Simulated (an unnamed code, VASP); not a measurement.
TiSe in VASP and in the unnamed code

```
CELL_PARAMETERS angstrom
3.36644 0.00000 0.00000
-1.68322 2.91542 0.00000
0.00000 0.00000 6.58614
ATOMIC_POSITIONS crystal
Ti 0.00000 0.00000 0.00000
Ti 0.00000 0.00000 0.50000
Se 0.33333 0.66667 0.25000
Se 0.66667 0.33333 0.75000
```

Alike in both runs: functional r2SCAN; k mesh 11 × 11 × 5; occupations fermi-dirac, width 0.1 eV; no spin polarisation.

The unnamed code relaxed the structure, and its values are those at the end. VASP's run is a single point on that final structure, the one shown.

|  | VASP | unnamed code |
| --- | --- | --- |
| version | VASP 6.6.1 | unnamed code |
| potentials or method | VASP PAW PBE potentials, release 64 (Ti_sv, Se) | PAW plane waves |
| plane-wave cutoff (eV) | 520 | 500 |
| valence electrons in the cell | 36 | 56 |

The unnamed code gave:

```
pressure (GPa) : 8.5
```

Q: Estimate VASP's values.

A: Pressure (GPa): 9.0.

VASP's potentials were made for PBE, not for r2SCAN. VASP's potentials hold 36 valence electrons a cell and the unnamed code's 56, so a difference there can come from the potentials and not from the codes. The unnamed code's warnings: stress scf threshold loose.

Run times:

- unnamed code: 18 s of wall time on 2 threads of an Arm Neoverse V1, started by `dft run input.yaml --threads 2 --pin off --max-ram 5632MiB --backend cpu --events-out ev --progress --plain --runs-dir out`.

Each run was timed once on a host shared with other jobs, which can slow it. The unnamed code's time covers its whole relaxation. The unnamed code was a development build. These times show the scale of the cost.
